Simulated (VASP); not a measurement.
# Ge (Fd-3m) in VASP: single point with PBE

Aim: the single point of Ge with PBE.

Program: VASP 6.6.1. These are calculated values, not measurements. Logs are shortened: lines on timing, memory, paths and dates and some standing lists are left out, and cuts for length are marked.

**1. The cell of the first run**

It takes space group Fd-3m (No. 227, cubic). Conventional cell: a = 5.762 Å, b = 5.762 Å, c = 5.762 Å, α = 90.00°, β = 90.00°, γ = 90.00°. Within 3.3 Å of Ge (site symmetry -43m) lie 4 Ge at 2.49 Å.

**2. Single point, PBE**

Contents of INCAR:

```
PREC = Accurate ; ENCUT = 500
EDIFF = 1E-6 ; ISMEAR = 0
SIGMA = 0.1 ; LREAL = F
LASPH = T ; NELM = 120
ALGO = Normal ; ISIF = 2
LWAVE = F ; LCHARG = F
GGA = PE ; NBANDS = 21
GGA_COMPAT = F
```

Contents of KPOINTS:

```
regular mesh
0
Gamma
  12 12 12
```

Contents of POSCAR:

```
Ge
1.0
    0.0000000000      2.8808467846      2.8808467846
    2.8808467846      0.0000000000      2.8808467846
    2.8808467846      2.8808467846      0.0000000000
Ge
2
Direct
    0.0000000000      0.0000000000      0.0000000000
    0.2500000000      0.2500000000      0.2500000000
```

Potentials or basis: VASP PAW PBE potentials, release 64 (Ge_d).

Command:

```sh
> cat potpaw_PBE.64/Ge_d/POTCAR > POTCAR
> mpirun -np 1 vasp_std > vasp.out
```

OUTCAR:

```text
PREC = Accurate
   ENCUT = 500
   EDIFF = 1E-6
   ISMEAR = 0
   LREAL = F
   LASPH = T
   NELM = 120
   ISIF = 2
   GGA = PE

 ion  position               nearest neighbor table
   1  0.000  0.000  0.000-   2 2.49   2 2.49   2 2.49   2 2.49
   2  0.250  0.250  0.250-   1 2.49   1 2.49   1 2.49   1 2.49

  LATTYP: Found a face centered cubic cell.
 ALAT       =     5.7616935692

  Lattice vectors:

 A1 = (   0.0000000000,   2.8808467846,   2.8808467846)
 A2 = (   2.8808467846,   0.0000000000,   2.8808467846)
 A3 = (   2.8808467846,   2.8808467846,   0.0000000000)

Analysis of symmetry for initial positions (statically):
=====================================================================
 Subroutine PRICEL returns:
 Original cell was already a primitive cell.

 Routine SETGRP: Setting up the symmetry group for a
 face centered cubic supercell.

 Subroutine GETGRP returns: Found 48 space group operations
 (whereof 24 operations were pure point group operations)
 out of a pool of 48 trial point group operations.

The static configuration has the point symmetry T_d .
 The point group associated with its full space group is O_h .

Analysis of symmetry for dynamics (positions and initial velocities):
=====================================================================
 Subroutine PRICEL returns:
 Original cell was already a primitive cell.

 Routine SETGRP: Setting up the symmetry group for a
 face centered cubic supercell.

 Subroutine GETGRP returns: Found 48 space group operations
 (whereof 24 operations were pure point group operations)
 out of a pool of 48 trial point group operations.

The dynamic configuration has the point symmetry T_d .
 The point group associated with its full space group is O_h .

 Subroutine INISYM returns: Found 48 space group operations
 (whereof 24 operations are pure point group operations),
 and found     1 'primitive' translations

----------------------------------------------------------------------------------------

                                     Primitive cell

  volume of cell :      47.8179

  direct lattice vectors                    reciprocal lattice vectors
     0.000000000  2.880846785  2.880846785    -0.173560081  0.173560081  0.173560081
     2.880846785  0.000000000  2.880846785     0.173560081 -0.173560081  0.173560081
     2.880846785  2.880846785  0.000000000     0.173560081  0.173560081 -0.173560081

  length of vectors
[... 78 lines left out ...]
   LSORBIT =      F    spin-orbit coupling
   LASPH  =      T    aspherical Exc in radial PAW
   ENCUT  =  500.0 eV  36.75 Ry    6.06 a.u.   7.43  7.43  7.43*2*pi/ulx,y,z
   NELM   =    120;   NELMIN=  2; NELMDL= -5     # of ELM steps
   EDIFF  = 0.1E-05   stopping-criterion for ELM
   LREAL  =      F    real-space projection
   EDIFFG = 0.1E-04   stopping-criterion for IOM
   NSW    =      0    number of steps for IOM
   IBRION =     -1    ionic relax: 0-MD 1-quasi-New 2-CG
   NFREE  =      0    steps in history (QN), initial steepest desc. (CG)
   ISIF   =      2    stress and relaxation
   ISYM   =      2    0-nonsym 1-usesym 2-fastsym
   POTIM  = 0.5000    time-step for ionic-motion
   TEBEG  =    0.0;   TEEND  =   0.0 temperature during run
   PSTRESS=    0.0 pullay stress
   NELECT =      28.0000    total number of electrons
   NUPDOWN=      -1.0000    fix difference up-down
   EMIN   =  10.00;   EMAX   =-10.00  energy-range for DOS
   EFERMI =   0.00;   METHOD = LEGACY
   ISMEAR =     0;   SIGMA  =   0.10  broadening in eV -4-tet -1-fermi 0-gaus
   EFERMI_NEDOS =   21; number of points for ismear=-14 and -15
   IALGO  =     38    algorithm
   IMIX   =      4    mixing-type and parameters
     AMIX     =   0.40;   BMIX     =  1.00
     AMIX_MAG =   1.60;   BMIX_MAG =  1.00
  volume/ion in A,a.u.               =      23.91       161.35
  Fermi-wavevector in a.u.,A,eV,Ry     =   1.369611  2.588190 25.522288  1.875835
  Thomas-Fermi vector in A             =   2.495471
   LORBIT       =      0    0 simple, 1 ext, 2 COOP (PROOUT), +10 PAW based schemes
   GGA     = PE    functional components
   LHFCALC =     F    Hartree Fock is set to
   AEXX    =    0.0000 exact exchange contribution
   IVDW    =     0    specifies the selected vdW correction
   LEPSILON=     F    determine dielectric tensor
   LRPA    =     F    only Hartree local field effects (RPA)
 non-spin polarized calculation
 Gauss-broadening in eV      SIGMA  =   0.10
  energy-cutoff  :      500.00
  volume of cell :       47.82
 maximum number of plane-waves:      1243
 NGX is ok and might be reduce to    30

 number of electron      27.9999979 magnetization

 Free energy of the ion-electron system (eV)
  ---------------------------------------------------
  ext. energy  EPLUGINS =         0.00000000
  ---------------------------------------------------
  free energy    TOTEN  =        -9.03577056 eV

  energy without entropy =       -9.03532436  energy(sigma->0) =       -9.03554746

 E-fermi :   4.4537     XC(G=0):  -9.6686

 val. band max:        4.3203084850   @ k =   0.0833   0.0000   0.0000
 cond. band min:       4.4746109445   @ k =   0.0000   0.0000   0.0000
 fundamental gap:      0.1543024595
 Fermi energy:         4.4536644899

 k-point     1 :       0.0000    0.0000    0.0000
  band No.  band energies     occupation
      1     -20.2715      2.00000
      2     -20.2715      2.00000
      3     -20.2715      2.00000
      4     -20.2394      2.00000
      5     -20.2394      2.00000
      6     -20.0565      2.00000
[... 565 lines left out ...]
     20      13.9701      0.00000
     21      14.5835      0.00000

 [... further k-points ...]

------------------------ aborting loop because EDIFF is reached ----------------------------------------

  FORCE on cell =-STRESS in cart. coord.  units (eV):
  Direction    XX          YY          ZZ          XY          YZ          ZX
  --------------------------------------------------------------------------------------
  -------------------------------------------------------------------------------------
  Total       -0.0363336     -0.0363336     -0.0363336     -0.0000000      0.0000000      0.0000000
  in kB       -1.2173879     -1.2173879     -1.2173879     -0.0000000      0.0000000      0.0000000
  external PRESSURE =      -1.2173879 kB  Pullay stress =       0.0000000 kB

 VOLUME and BASIS-vectors are now :
 -----------------------------------------------------------------------------
  energy-cutoff  :      500.00
  volume of cell :       47.82
      direct lattice vectors                 reciprocal lattice vectors
     0.000000000  2.880846785  2.880846785    -0.173560081  0.173560081  0.173560081
     2.880846785  0.000000000  2.880846785     0.173560081 -0.173560081  0.173560081
     2.880846785  2.880846785  0.000000000     0.173560081  0.173560081 -0.173560081

 POSITION                                       TOTAL-FORCE (eV/Angst)
 -----------------------------------------------------------------------------------
      0.00000      0.00000      0.00000         0.000000      0.000000      0.000000
      1.44042      1.44042      1.44042        -0.000000     -0.000000     -0.000000
 -----------------------------------------------------------------------------------
    total drift:                                0.000000      0.000000      0.000000

  FREE ENERGIE OF THE ION-ELECTRON SYSTEM (eV)
  ---------------------------------------------------
  free  energy   TOTEN  =        -9.0357705570 eV

  energy  without entropy=       -9.0353243581  energy(sigma->0) =       -9.03554746
```

stdout:

```text
POSCAR found type information on POSCAR Ge
 POSCAR found :  1 types and       2 ions
 scaLAPACK will be used
 LDA part: xc-table for (Slater+PW92), standard interpolation
 POSCAR, INCAR and KPOINTS ok, starting setup
 FFT: planning ... GRIDC
 FFT: planning ... GRID_SOFT
 FFT: planning ... GRID
 WAVECAR not read
 entering main loop
```

Run time: 50 s. Hardware: 1 thread of Intel Xeon (Emerald Rapids), shared host; peak memory 0.2 GiB.

Results:

- Free energy: -9.0358 eV
- Pressure: -0.1 GPa
- Band gap on the k mesh: zero (filled and empty bands touch)

Caveat: semilocal functionals underestimate gaps, and a narrow one can read as zero.

The gap in the log of VASP goes by the Fermi energy; the results here count the filled bands.